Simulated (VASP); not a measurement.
# CdIn2O4 (Fd-3m) in VASP: notebook

Runs on CdIn2O4. Level: PBE. Tasks: single point, relaxation of cell and atoms.

All numbers are computed with VASP 6.6.1; they aren't measurements. Logs are shortened: lines on timing, memory, paths and dates and some standing lists are left out, and cuts for length are marked.

## Step 1: The cell of the first run

The structure is cubic, space group Fd-3m (No. 227). The conventional cell has a = 8.952 Å, b = 8.952 Å, c = 8.952 Å, α = 90.00°, β = 90.00°, γ = 90.00°. Within 2.8 Å of In (site symmetry -3m) lie 6 O at 2.14 Å. O (site symmetry 3m) has 1 Cd at 2.12 Å and 3 In at 2.14 Å and 3 O at 2.87 Å within 2.9 Å. Within 2.8 Å of Cd (site symmetry -43m) lie 4 O at 2.12 Å.

## Step 2: Single point, PBE

File INCAR:

```
  PREC = Accurate
  ENCUT = 600
  EDIFF = 1E-6
  ISMEAR = -1
  SIGMA = 0.1
  LREAL = False
  LASPH = True
  NELM = 120
  ALGO = Normal
  ISIF = 2
  LWAVE = False
  LCHARG = True
  GGA = PE
  LELF = True
  LVHAR = True
  NBANDS = 75
  GGA_COMPAT = False
```

File KPOINTS:

```
Automatic mesh
0
Gamma
  5 5 5
```

File POSCAR:

```
CdIn2O4
1.0
    0.0000000000      4.4759735483      4.4759735483
    4.4759735483      0.0000000000      4.4759735483
    4.4759735483      4.4759735483      0.0000000000
In O Cd
4 8 2
Direct
    0.6250000000      0.6250000000      0.6250000000
    0.1250000000      0.6250000000      0.6250000000
    0.6250000000      0.6250000000      0.1250000000
    0.6250000000      0.1250000000      0.6250000000
    0.8634629543      0.8634629543      0.8634629543
    0.8403888628      0.3865370457      0.3865370457
    0.8634629543      0.8634629543      0.4096111372
    0.3865370457      0.8403888628      0.3865370457
    0.4096111372      0.8634629543      0.8634629543
    0.3865370457      0.3865370457      0.3865370457
    0.8634629543      0.4096111372      0.8634629543
    0.3865370457      0.3865370457      0.8403888628
    0.0000000000      0.0000000000      0.0000000000
    0.2500000000      0.2500000000      0.2500000000
```

Potentials or basis: VASP PAW PBE potentials, release 64 (In_d, O, Cd).

Started as:

```bash
cat potpaw_PBE.64/In_d/POTCAR potpaw_PBE.64/O/POTCAR potpaw_PBE.64/Cd/POTCAR > POTCAR
mpirun -np 1 vasp_std > vasp.out
```

OUTCAR:

```text
PREC = Accurate
   ENCUT = 600
   EDIFF = 1E-6
   ISMEAR = -1
   LREAL = False
   LASPH = True
   NELM = 120
   ISIF = 2
   GGA = PE

 ion  position               nearest neighbor table
   1  0.625  0.625  0.625-   6 2.14   7 2.14   8 2.14   9 2.14  11 2.14  12 2.14   2 3.16   3 3.16
                             4 3.16   3 3.16   4 3.16   2 3.16  14 3.71  13 3.71  14 3.71  13 3.71
   2  0.125  0.625  0.625-   7 2.14   8 2.14  11 2.14  12 2.14   5 2.14  10 2.14   1 3.16   3 3.16
                             4 3.16   1 3.16   3 3.16   4 3.16  14 3.71  13 3.71  13 3.71  14 3.71
   3  0.625  0.625  0.125-   6 2.14   8 2.14   9 2.14  11 2.14  10 2.14   5 2.14   1 3.16   1 3.16
                             2 3.16   4 3.16   4 3.16   2 3.16  14 3.71  13 3.71  14 3.71  13 3.71
   4  0.625  0.125  0.625-   6 2.14   7 2.14   9 2.14  12 2.14  10 2.14   5 2.14   1 3.16   3 3.16
                             1 3.16   2 3.16   3 3.16   2 3.16  14 3.71  13 3.71  14 3.71  13 3.71
   5  0.863  0.863  0.863-  13 2.12   3 2.14   4 2.14   2 2.14
   6  0.840  0.387  0.387-  14 2.12   4 2.14   3 2.14   1 2.14
   7  0.863  0.863  0.410-  13 2.12   4 2.14   2 2.14   1 2.14
   8  0.387  0.840  0.387-  14 2.12   3 2.14   2 2.14   1 2.14
   9  0.410  0.863  0.863-  13 2.12   4 2.14   3 2.14   1 2.14
  10  0.387  0.387  0.387-  14 2.12   3 2.14   4 2.14   2 2.14
  11  0.863  0.410  0.863-  13 2.12   3 2.14   2 2.14   1 2.14
  12  0.387  0.387  0.840-  14 2.12   4 2.14   2 2.14   1 2.14
  13  0.000  0.000  0.000-   5 2.12   7 2.12   9 2.12  11 2.12   3 3.71   4 3.71   1 3.71   1 3.71
                             1 3.71   2 3.71   2 3.71   3 3.71   4 3.71   2 3.71   4 3.71   3 3.71
  14  0.250  0.250  0.250-  10 2.12   8 2.12   6 2.12  12 2.12   3 3.71   4 3.71   2 3.71   1 3.71
                             1 3.71   1 3.71   2 3.71   2 3.71   3 3.71   4 3.71   3 3.71   4 3.71

  LATTYP: Found a face centered cubic cell.
 ALAT       =     8.9519470966

  Lattice vectors:

 A1 = (   0.0000000000,   4.4759735483,   4.4759735483)
 A2 = (   4.4759735483,   0.0000000000,   4.4759735483)
 A3 = (   4.4759735483,   4.4759735483,   0.0000000000)

Analysis of symmetry for initial positions (statically):
=====================================================================
 Subroutine PRICEL returns:
 Original cell was already a primitive cell.

 Routine SETGRP: Setting up the symmetry group for a
 face centered cubic supercell.

 Subroutine GETGRP returns: Found 48 space group operations
 (whereof 24 operations were pure point group operations)
 out of a pool of 48 trial point group operations.

The static configuration has the point symmetry T_d .
 The point group associated with its full space group is O_h .

Analysis of symmetry for dynamics (positions and initial velocities):
[... 143 lines left out ...]
  Fermi-wavevector in a.u.,A,eV,Ry     =   1.447609  2.735584 28.511978  2.095571
  Thomas-Fermi vector in A             =   2.565544
   LORBIT       =      0    0 simple, 1 ext, 2 COOP (PROOUT), +10 PAW based schemes
   GGA     = PE    functional components
   LHFCALC =     F    Hartree Fock is set to
   AEXX    =    0.0000 exact exchange contribution
   IVDW    =     0    specifies the selected vdW correction
   LEPSILON=     F    determine dielectric tensor
   LRPA    =     F    only Hartree local field effects (RPA)
 non-spin polarized calculation
  energy-cutoff  :      600.00
  volume of cell :      179.35
 maximum number of plane-waves:      6002
 NGX is ok and might be reduce to    54

 number of electron     123.9999997 magnetization

 Free energy of the ion-electron system (eV)
  ---------------------------------------------------
  ext. energy  EPLUGINS =         0.00000000
  ---------------------------------------------------
  free energy    TOTEN  =       -70.28903494 eV

  energy without entropy =      -70.28875423  energy(sigma->0) =      -70.28889458

 E-fermi :   5.3594     XC(G=0): -11.1940

 val. band max:        4.4188281420   @ k =   0.4000   0.0000   0.0000
 cond. band min:       5.8144014288   @ k =   0.0000   0.0000   0.0000
 fundamental gap:      1.3955732868
 Fermi energy:         5.3593708002

 k-point     1 :       0.0000    0.0000    0.0000
  band No.  band energies     occupation
      1     -13.5283      2.00000
      2     -12.8363      2.00000
      3     -12.8363      2.00000
      4     -12.8363      2.00000
      5     -12.4730      2.00000
      6     -12.2410      2.00000
[... 759 lines left out ...]
     73      13.9821      0.00000
     74      14.6291      0.00000
 [bands above 74 left out]

------------------------ aborting loop because EDIFF is reached ----------------------------------------

  FORCE on cell =-STRESS in cart. coord.  units (eV):
  Direction    XX          YY          ZZ          XY          YZ          ZX
  --------------------------------------------------------------------------------------
  -------------------------------------------------------------------------------------
  Total       23.4104494     23.4104494     23.4104494      0.0000000      0.0000000     -0.0000000
  in kB      209.1355213    209.1355213    209.1355213      0.0000000      0.0000000     -0.0000000
  external PRESSURE =     209.1355213 kB  Pullay stress =       0.0000000 kB

 VOLUME and BASIS-vectors are now :
 -----------------------------------------------------------------------------
  energy-cutoff  :      600.00
  volume of cell :      179.35
      direct lattice vectors                 reciprocal lattice vectors
     0.000000000  4.475973548  4.475973548    -0.111707541  0.111707541  0.111707541
     4.475973548  0.000000000  4.475973548     0.111707541 -0.111707541  0.111707541
     4.475973548  4.475973548  0.000000000     0.111707541  0.111707541 -0.111707541

 POSITION                                       TOTAL-FORCE (eV/Angst)
 -----------------------------------------------------------------------------------
      5.59497      5.59497      5.59497         0.000000     -0.000000     -0.000000
      5.59497      3.35698      3.35698         0.000000     -0.000000     -0.000000
      3.35698      3.35698      5.59497         0.000000     -0.000000     -0.000000
      3.35698      5.59497      3.35698         0.000000     -0.000000     -0.000000
      7.72967      7.72967      7.72967        -0.038492     -0.038492     -0.038492
      3.46026      5.49169      5.49169         0.038492     -0.038492     -0.038492
      5.69825      5.69825      7.72967         0.038492      0.038492     -0.038492
      5.49169      3.46026      5.49169        -0.038492      0.038492     -0.038492
      7.72967      5.69825      5.69825        -0.038492      0.038492      0.038492
      3.46026      3.46026      3.46026         0.038492      0.038492      0.038492
      5.69825      7.72967      5.69825         0.038492     -0.038492      0.038492
      5.49169      5.49169      3.46026        -0.038492     -0.038492      0.038492
      0.00000      0.00000      0.00000         0.000000     -0.000000     -0.000000
      2.23799      2.23799      2.23799         0.000000     -0.000000     -0.000000
 -----------------------------------------------------------------------------------
    total drift:                                0.000000      0.000000      0.000000

  FREE ENERGIE OF THE ION-ELECTRON SYSTEM (eV)
  ---------------------------------------------------
  free  energy   TOTEN  =       -70.2890349427 eV

  energy  without entropy=      -70.2887542255  energy(sigma->0) =      -70.28889458
```

Run time: 6.4 min. Hardware: 1 thread of Oxide Virtual Turin-like, shared host; peak memory 0.4 GiB.

What came out:

* Free energy: -70.2890 eV
* Pressure: 20.9 GPa
* Largest force: 0.067 eV/Å
* Band gap on the k mesh: 1.40 eV (least direct gap 1.45 eV)

Forces in eV/Å, atoms in the order of the input:
```
In   0.000  0.000  0.000
In   0.000  0.000  0.000
In   0.000  0.000  0.000
In   0.000  0.000  0.000
O   -0.038 -0.038 -0.038
O    0.038 -0.038 -0.038
O    0.038  0.038 -0.038
O   -0.038  0.038 -0.038
O   -0.038  0.038  0.038
O    0.038  0.038  0.038
O    0.038 -0.038  0.038
O   -0.038 -0.038  0.038
Cd   0.000  0.000  0.000
Cd   0.000  0.000  0.000
```

Levels at points of the mesh, in eV from the valence-band top:
```
           k point  band 58  band 59  band 60  band 61  band 62  band 63  band 64  band 65  band 66  band 67
(0.00, 0.00, 0.00)    -0.16    -0.16    -0.16    -0.05    -0.05     1.40     5.62     6.10     6.10     6.10
```

Caveat: the cell stands under pressure; spin-orbit coupling is left out, which moves the levels of the heavy elements; an odd mesh through Γ misses points on the zone boundary, where band edges can lie.

## Step 3: Relaxation of cell and atoms, PBE, target pressure 20 GPa, at which the enthalpy is minimised

This run uses another cell than the first one, of 13.81 Å³/atom.

File INCAR:

```
ALGO = Normal
EDIFF = 1E-7
EDIFFG = -0.03
ENCUT = 600
GGA = PE
GGA_COMPAT = False
IBRION = 2
ISIF = 3
ISMEAR = -1
LASPH = True
LCHARG = False
LREAL = False
LWAVE = False
NELM = 120
NELMIN = 4
NSW = 100
PREC = Accurate
PSTRESS = 200.0
SIGMA = 0.1
```

File KPOINTS:

```
k-points
0
Gamma
  5 5 5
```

File POSCAR:

```
CdIn2O4
1.0
    0.0000000000      4.5892980000      4.5892980000
    4.5892980000      0.0000000000      4.5892980000
    4.5892980000      4.5892980000      0.0000000000
In O Cd
4 8 2
Direct
    0.6250000000      0.6250000000      0.6250000000
    0.1250000000      0.6250000000      0.6250000000
    0.6250000000      0.6250000000      0.1250000000
    0.6250000000      0.1250000000      0.6250000000
    0.8650000000      0.8650000000      0.8650000000
    0.8450000000      0.3850000000      0.3850000000
    0.8650000000      0.8650000000      0.4050000000
    0.3850000000      0.8450000000      0.3850000000
    0.4050000000      0.8650000000      0.8650000000
    0.3850000000      0.3850000000      0.3850000000
    0.8650000000      0.4050000000      0.8650000000
    0.3850000000      0.3850000000      0.8450000000
    0.0000000000      0.0000000000      0.0000000000
    0.2500000000      0.2500000000      0.2500000000
```

Potentials or basis: VASP PAW PBE potentials, release 64 (In_d, O, Cd).

Started as:

```bash
cat potpaw_PBE.64/In_d/POTCAR potpaw_PBE.64/O/POTCAR potpaw_PBE.64/Cd/POTCAR > POTCAR
mpirun -np 1 vasp_std > vasp.out
```

Wall time 37 min (1 thread of Oxide Virtual Turin-like, shared host); peak memory 0.5 GiB.

It converged, with:

```
Free energy                                                : -70.4218 eV
Relaxed volume                                             : 12.87 Å³/atom
Relaxed cell                                               : a = 6.339 Å, b = 6.339 Å, c = 6.339 Å, α = 60.00°, β = 60.00°, γ = 60.00°
Space group after relaxing (to 0.1 Å)                      : Fd-3m (No. 227)
Energy change on relaxing (the run minimises the enthalpy) : +66.4 meV/atom
Ionic steps                                                : 9
Pressure after relaxing                                    : 20.0 GPa
Band gap on the k mesh                                     : 1.38 eV (least direct gap 1.43 eV)
```

The path:
```csv
step,energy change (eV),largest force (eV/Å),pressure (GPa),volume (Å³)
1,0.0000,0.8898,6.03,193.32
2,4.9339,1.0730,50.87,161.55
3,0.9729,0.3025,19.96,179.90
4,1.0170,0.2822,20.41,179.54
5,1.0508,0.2668,20.76,179.27
6,0.9612,0.0535,20.37,179.89
7,0.9701,0.0161,20.41,179.81
8,0.8781,0.0204,19.50,180.55
9,0.9291,0.0000,20.00,180.14
```

Final structure:
```yaml
crystal:
  lattice:
    - [0.00000, 4.48255, 4.48255]
    - [4.48255, 0.00000, 4.48255]
    - [4.48255, 4.48255, 0.00000]
  atoms:
    - { symbol: In, position: [0.62500, 0.62500, 0.62500] }
    - { symbol: In, position: [0.12500, 0.62500, 0.62500] }
    - { symbol: In, position: [0.62500, 0.62500, 0.12500] }
    - { symbol: In, position: [0.62500, 0.12500, 0.62500] }
    - { symbol: O, position: [0.86325, 0.86325, 0.86325] }
    - { symbol: O, position: [0.83976, 0.38675, 0.38675] }
    - { symbol: O, position: [0.86325, 0.86325, 0.41024] }
    - { symbol: O, position: [0.38675, 0.83976, 0.38675] }
    - { symbol: O, position: [0.41024, 0.86325, 0.86325] }
    - { symbol: O, position: [0.38675, 0.38675, 0.38675] }
    - { symbol: O, position: [0.86325, 0.41024, 0.86325] }
    - { symbol: O, position: [0.38675, 0.38675, 0.83976] }
    - { symbol: Cd, position: [0.00000, 0.00000, 0.00000] }
    - { symbol: Cd, position: [0.25000, 0.25000, 0.25000] }
```

Levels at points of the mesh, in eV from the valence-band top:
```csv
k point,band 59,band 60,band 61,band 62,band 63,band 64,band 65,band 66
"(0.00, 0.00, 0.00)",-0.16,-0.16,-0.05,-0.05,1.38,5.59,6.09,6.09
```

Caveat: the cell is relaxed towards a set pressure, so the run minimises the enthalpy, not the energy; spin-orbit coupling is left out, which moves the levels of the heavy elements; an odd mesh through Γ misses points on the zone boundary, where band edges can lie. PBE gaps usually lie below the measured ones, often by a third to a half.
